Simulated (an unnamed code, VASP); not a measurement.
**One calculation of CsO, two programs**

The input INCAR:

```
PREC = Accurate
ENCUT = 520
EDIFF = 1E-6
ISMEAR = 0
SIGMA = 0.05
LREAL = False
LASPH = True
NELM = 80
ALGO = Normal
ISIF = 2
LWAVE = False
LCHARG = False
GGA = CA
NBANDS = 23
```

Contents of KPOINTS:

```
regular mesh
0
Gamma
  8 8 8
```

Contents of POSCAR:

```
CsO
1.0
   -2.0529500000      3.0542500000      3.7585000000
    2.0529500000     -3.0542500000      3.7585000000
    2.0529500000      3.0542500000     -3.7585000000
Cs O
2 2
Direct
    0.2500000000      0.2500000000      0.0000000000
    0.7500000000      0.7500000000      0.0000000000
    0.6200000000      0.0000000000      0.6200000000
    0.3800000000      0.0000000000      0.3800000000
```

Input for the unnamed code:

```yaml
crystal:
  lattice:
    - [-2.05295, 3.05425, 3.7585]
    - [2.05295, -3.05425, 3.7585]
    - [2.05295, 3.05425, -3.7585]
  atoms:
    - { symbol: Cs, position: [0.25, 0.25, 0.0] }
    - { symbol: Cs, position: [0.75, 0.75, 0.0] }
    - { symbol: O, position: [0.62, 0.0, 0.62] }
    - { symbol: O, position: [0.38, 0.0, 0.38] }
basis:
  ecutwfc: 420
kpoints:
  mp_grid: { grid: [8, 8, 8] }
hamiltonian:
  xc: lda
scf:
  occupations: { method: gaussian, width: 0.05 }
output:
  forces: true
  stress: true
  eigenvalues: true
```

Change from the starting cell: strain -0.050 along x and y, +0.000 along z, atoms carried along.

Alike in both runs: task single point; functional LDA; k mesh 8 × 8 × 8; occupations gaussian, width 0.05 eV; no spin polarisation.

```csv
,VASP,unnamed code
version,VASP 6.6.1,unnamed code
potentials or method,"VASP PAW LDA potentials, release 64 (Cs_sv, O)","scalar-relativistic, plane waves, PAW"
plane-wave cutoff (eV),520,420
valence electrons in the cell,30,30
```

```csv
,VASP,unnamed code,unnamed code less VASP
gap on the k mesh at the Fermi level (eV),1.66,1.69,+0.032
least direct gap on the mesh (eV),1.87,1.86,-0.012
pressure (GPa),0.3,-0.3,-0.57
"traceless stress, the component that is largest in VASP (GPa)",-1.50,-1.26,+0.240
rms of the force components (eV/Å),0.087,0.064,-0.0232
```

LDA's correlation is that of Perdew and Zunger in VASP and of Perdew and Wang (1992) in the unnamed code. Atom by atom the forces differ by 0.134 eV/Å (rms over components). One of these differences is far larger than is usual between the two programs; its cause wasn't traced.

Spin-orbit coupling is off throughout.

How long it took:

|  | unnamed code | VASP |
| --- | --- | --- |
| wall time | 9.1 s | not given |
| run on | 1 thread | 1 core |
| processor | Arm Neoverse V2 | Intel Xeon 8259CL |
| launch command | `dft run input.yaml --threads 1 --pin off --max-ram 2560MiB --backend cpu --events-out ev --progress --plain --runs-dir out` | `mpirun -np 1 vasp_std > vasp.out` |

Each run was timed once on a shared host, so it is rough. A run may also have computed things that aren't shown. The unnamed code was a development build.
